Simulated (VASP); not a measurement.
Input of a VASP 6.6.1 run:

INCAR

```
SYSTEM = ScNb2O3
PREC = Accurate
ENCUT = 600
EDIFF = 1E-6
ISMEAR = 0
SIGMA = 0.1
LREAL = .FALSE.
LASPH = .TRUE.
NELM = 200
ALGO = Normal
ISIF = 2
LWAVE = .FALSE.
LCHARG = .TRUE.
ISPIN = 2
MAGMOM = 0 0 0 0.06 0.06 0.04
LORBIT = 11
LMAXMIX = 4
GGA = PE
LELF = .TRUE.
LVHAR = .TRUE.
NBANDS = 40
GGA_COMPAT = .FALSE.
```

File KPOINTS:

```
Automatic mesh
0
G
  6 6 4
  0 0 0
```

Contents of POSCAR:

```
ScNb2O3
1.0
    3.7904323000      0.0000000000      0.0000000000
   -1.8952161500      3.2826106700      0.0000000000
    0.0000000000      0.0000000000      6.5630107600
Sc Nb O
1 2 3
Direct
    0.0000000000      0.0000000000      0.5000000000
    0.3333333300      0.6666666700      0.5000000000
    0.6666666700      0.3333333300      0.5000000000
    0.3333333300      0.6666666700      0.0000000000
    0.6666666700      0.3333333300      0.0000000000
    0.0000000000      0.0000000000      0.0000000000
```

Potentials or basis: VASP PAW PBE potentials, release 64 (Sc_sv, Nb_sv, O).

Command:

```sh
$ cat potpaw_PBE.64/Sc_sv/POTCAR potpaw_PBE.64/Nb_sv/POTCAR potpaw_PBE.64/O/POTCAR > POTCAR
$ mpirun -np 1 vasp_std > vasp.out
```

**Question.** Predict the pressure.

**Answer.** 59.5 GPa.

**Question.** Estimate the net moment.

**Answer.** 0.00 μB per cell.

Stress tensor (GPa, compression positive):
```
100.86   0.00   0.00
  0.00 100.86   0.00
  0.00   0.00 -23.36
```

Caveat: the stress differs along the axes, from -23 to 101 GPa.

Timing: the PBE single point behind this (6 atoms in its input) took 4.2 min of wall time on one MPI rank of virtual AMD Turin. The host was shared with other jobs.
